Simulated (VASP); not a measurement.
Wanted: the native input for a VASP 6.6.1 run.

| Property | Result |
| --- | --- |
| Task | single point |
| Functional | PBEsol |
| Potentials or basis | VASP PAW PBE potentials, release 64 (Hg) |
| Cutoff | 500 eV |
| k mesh | 9 × 9 × 9 |
| Occupations | gaussian, width 0.05 eV |
| Spin | no spin polarisation |
| Dipole correction | no |
| Further INCAR settings | ALGO = Normal; EDIFF = 1e-06; NBANDS = 12 |

The structure of Hg lies in POSCAR:

```
Hg
1.0
    2.1243184900     -2.6725825000      0.0000000000
    2.1243184900      2.6725825000      0.0000000000
   -2.1151288100      0.0000000000      2.8921990000
Hg
1
Direct
    0.0000000000      0.0000000000      0.0000000000
```

These files were run (other wordings do the same):

INCAR

```
PREC = Accurate
ENCUT = 500
EDIFF = 1E-6
ISMEAR = 0
SIGMA = 0.05
LREAL = F
LASPH = T
NELM = 120
ALGO = Normal
ISIF = 2
LWAVE = F
LCHARG = F
GGA = PS
NBANDS = 12
GGA_COMPAT = F
```

KPOINTS

```
Automatic mesh
0
Gamma
  9 9 9
```

Potentials or basis: VASP PAW PBE potentials, release 64 (Hg).

Command:

```console
$ cat potpaw_PBE.64/Hg/POTCAR > POTCAR
$ mpirun -np 1 vasp_std > vasp.out
```

It gave:

```
Pressure               : -3.1 GPa
Band gap on the k mesh : zero (bands 6 and 7 overlap by 0.60 eV)
```

Caveat: the cell stands under tension; the PAW data sets were made with another functional, which shifts forces and pressure a little; spin-orbit coupling is left out, which moves the levels of the heavy elements.

Run time: 48 s on 1 thread of Intel Xeon 8481C (shared host), peak memory 0.21 GiB.
